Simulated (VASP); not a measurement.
Write the native input for VASP 6.6.1 that does the following.

```
Task                   : single point
Functional             : PBE
Potentials or basis    : VASP PAW PBE potentials, release 64 (Rh_pv)
Cutoff                 : 520 eV
k mesh                 : 11 × 11 × 11
Occupations            : fermi-dirac, width 0.08 eV
Spin                   : no spin polarisation
Dipole correction      : no
Further INCAR settings : ALGO = Normal; EDIFF = 1e-06; NBANDS = 22
```

The structure of Rh lies in POSCAR:

```
Rh
1.0
    0.0000000000      2.8020285642      2.8020285642
    2.8020285642      0.0000000000      2.8020285642
    2.8020285642      2.8020285642      0.0000000000
Rh
2
Direct
    0.0000000000      0.0000000000      0.0000000000
    0.2500000000      0.2500000000      0.2500000000
```

This isn't the form of Rh at room conditions, which is fcc.

These files were run (other wordings do the same):

INCAR

```
SYSTEM = Rh
ALGO     = Normal         ! electronic algorithm
EDIFF    = 1E-6           ! SCF threshold, eV
ENCUT    = 520            ! plane-wave cutoff, eV
GGA      = PE             ! functional
ISIF     = 2              ! what is computed and relaxed
ISMEAR   = -1             ! smearing method
LASPH    = .True.         ! aspherical terms in the spheres
LCHARG   = .True.         ! write CHGCAR
LELF     = .True.         ! ELF
LREAL    = .False.        ! projectors in reciprocal space
LVHAR    = .True.       
LWAVE    = .False.        ! write WAVECAR
NBANDS   = 22             ! bands
NELM     = 100            ! most SCF steps
PREC     = Accurate       ! precision mode
SIGMA    = 0.08           ! smearing width, eV
```

KPOINTS

```
k-points
0
Gamma
  11 11 11
  0 0 0
```

Potentials or basis: VASP PAW PBE potentials, release 64 (Rh_pv).

Command:

```bash
$ cat potpaw_PBE.64/Rh_pv/POTCAR > POTCAR
$ mpirun -np 1 vasp_std > vasp.out
```

Results of the run:

```yaml
Pressure: -5.4 GPa
Band_gap_on_the_k_mesh: zero (bands 15 and 16 overlap by 1.03 eV)
```

Caveat: the cell stands under tension.

It took 59 s on 1 thread of AMD EPYC 7R13, with other jobs on the host, peak memory 0.16 GiB.
